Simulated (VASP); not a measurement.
Input of a VASP 6.6.1 run:

File POSCAR:

```
Al3InSb4
1.0
   -3.1340195944      3.1340195944      6.2622865926
    3.1340195944     -3.1340195944      6.2622865926
    3.1340195944      3.1340195944     -6.2622865926
Al Sb In
3 4 1
Direct
    0.7500000000      0.2500000000      0.5000000000
    0.5000000000      0.5000000000      0.0000000000
    0.2500000000      0.7500000000      0.5000000000
    0.1313277124      0.6102334572      0.0000000000
    0.8686722876      0.8686722876      0.4789057449
    0.6102334572      0.1313277124      0.0000000000
    0.3897665428      0.3897665428      0.5210942551
    0.0000000000      0.0000000000      0.0000000000
```

The input INCAR.step1:

```
PREC = Accurate
ENCUT = 550
ISMEAR = -1
SIGMA = 0.02
LREAL = False
LASPH = True
NELM = 120
NBANDS = 31
GGA = PE
ALGO = Normal
EDIFF = 1E-5
LWAVE = True
LCHARG = False
GGA_COMPAT = False
```

The input INCAR.step2:

```
PREC = Accurate
ENCUT = 550
EDIFF = 1E-6
ISMEAR = -1
SIGMA = 0.02
LREAL = False
LASPH = True
NELM = 120
ALGO = Normal
ISIF = 2
LWAVE = False
LCHARG = True
METAGGA = R2SCAN
LMIXTAU = True
LELF = True
LVHAR = True
NBANDS = 31
ISTART = 1
GGA_COMPAT = False
```

File KPOINTS:

```
Automatic mesh
0
Gamma
  6 6 6
```

Potentials or basis: VASP PAW PBE potentials, release 64 (Al, Sb, In_d).

Launch:

```sh
$ cat potpaw_PBE.64/Al/POTCAR potpaw_PBE.64/Sb/POTCAR potpaw_PBE.64/In_d/POTCAR > POTCAR
$ cp INCAR.step1 INCAR
$ mpirun -np 1 vasp_std > vasp.out
$ cp INCAR.step2 INCAR
$ mpirun -np 1 vasp_std > vasp.out
```

Task: Estimate the band gap on the k mesh.

Result: 1.30 eV (least direct gap 1.49 eV).

Task: Predict the largest force.

Result: 0.009 eV/Å.

Task: Predict the pressure.

Result: 0.1 GPa.

Forces in eV/Å, atoms in the order of the input:
```
Al   0.000  0.000  0.000
Al   0.000  0.000  0.000
Al   0.000  0.000  0.000
Sb   0.006 -0.006  0.004
Sb   0.006  0.006 -0.004
Sb  -0.006  0.006  0.004
Sb  -0.006 -0.006 -0.004
In   0.000  0.000  0.000
```

Caveat: the PAW data sets were made with another functional, which shifts forces and pressure a little; spin-orbit coupling is left out, which moves the levels of the heavy elements. A k mesh can miss the band edges.

Time and hardware: the r2SCAN single point behind this (8 atoms in its input) took 40 min of wall time on one MPI rank of virtual AMD Turin. The host was shared with other jobs.
